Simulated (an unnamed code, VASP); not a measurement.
**As in VASP and in the unnamed code**

The input POSCAR:

```
As
1.0
    1.7950784285      1.0363890139      5.0542643309
   -1.7950784285      1.0363890139      5.0542643309
    0.0000000000     -2.0727780278      5.0542643309
As
2
Direct
    0.7883402482      0.7883402482      0.7883402482
    0.2116597518      0.2116597518      0.2116597518
```

INCAR.step1

```
SYSTEM = As
ALGO = Normal
EDIFF = 1E-4
ENCUT = 520
GGA = PE
ISMEAR = 1
LASPH = .True.
LCHARG = .False.
LREAL = .False.
LWAVE = .True.
NBANDS = 12
NELM = 80
PREC = Accurate
SIGMA = 1.0
```

Contents of INCAR.step2:

```
SYSTEM = As
ALGO = Normal
EDIFF = 1E-6
ENCUT = 520
ISIF = 2
ISMEAR = 1
ISTART = 1
LASPH = .True.
LCHARG = .False.
LMIXTAU = .True.
LREAL = .False.
LWAVE = .False.
METAGGA = R2SCAN
NBANDS = 12
NELM = 80
PREC = Accurate
SIGMA = 1.0
```

File KPOINTS:

```
k-points
0
Gamma
  10 10 10
  0 0 0
```

Input for the unnamed code:

```yaml
crystal:
  lattice:
    - [1.7950784285, 1.0363890139, 5.0542643309]
    - [-1.7950784285, 1.0363890139, 5.0542643309]
    - [0.0, -2.0727780278, 5.0542643309]
  atoms:
    - { symbol: As, position: [0.7883402482, 0.7883402482, 0.7883402482] }
    - { symbol: As, position: [0.2116597518, 0.2116597518, 0.2116597518] }
hamiltonian:
  xc: r2scan
  pseudopotentials:
    kind: paw
    paw:
      As: "pseudopotentials/As.paw"
basis:
  ecutwfc: 500
  fft_grid_basis: typed
kpoints:
  mp_grid: { grid: [10, 10, 10], shift: [0, 0, 0] }
magnetization:
  spin_polarized: false
scf:
  occupations: { method: cold, width: 1.0 }
  lower_state_search: "off"
output:
  stress: true
```

Alike in both runs: task single point; functional r2SCAN; k mesh 10 × 10 × 10; no spin polarisation.

|  | VASP | unnamed code |
| --- | --- | --- |
| version | VASP 6.6.1 | unnamed code |
| potentials or method | VASP PAW PBE potentials, release 64 (As) | plane waves (500 eV) with PAW, scalar-relativistic |
| plane-wave cutoff (eV) | 520 | 500 |
| occupations | methfessel-paxton of order 1, width 1 eV | cold, width 1 eV |
| valence electrons in the cell | 10 | 30 |

The unnamed code gave:

* pressure (GPa): -0.7
* traceless stress, the component that is largest in VASP (GPa): -1.39

Question: Which values does VASP return?

Answer: Pressure (GPa): 0.0; traceless stress, the component that is largest in VASP (GPa): 0.07.

VASP's potentials were made for PBE, not for r2SCAN. VASP's potentials hold 10 valence electrons a cell and the unnamed code's 30, so a difference there can come from the potentials and not from the codes.

Run times:

|  | VASP | unnamed code |
| --- | --- | --- |
| wall time | not given | 8.8 s |
| run on | 1 core | 2 threads |
| processor | Intel Xeon 8259CL | Arm Neoverse V1 |
| launch command | `mpirun -np 1 vasp_std > vasp.out` | `dft run input.yaml --threads 2 --pin off --max-ram 5120MiB --backend cpu --events-out ev --progress --plain --runs-dir out` |

Each time is that of a single run on a shared host, so it is rough. A time includes anything else that the run computed. The unnamed code was a development build. These times show the scale of the cost.
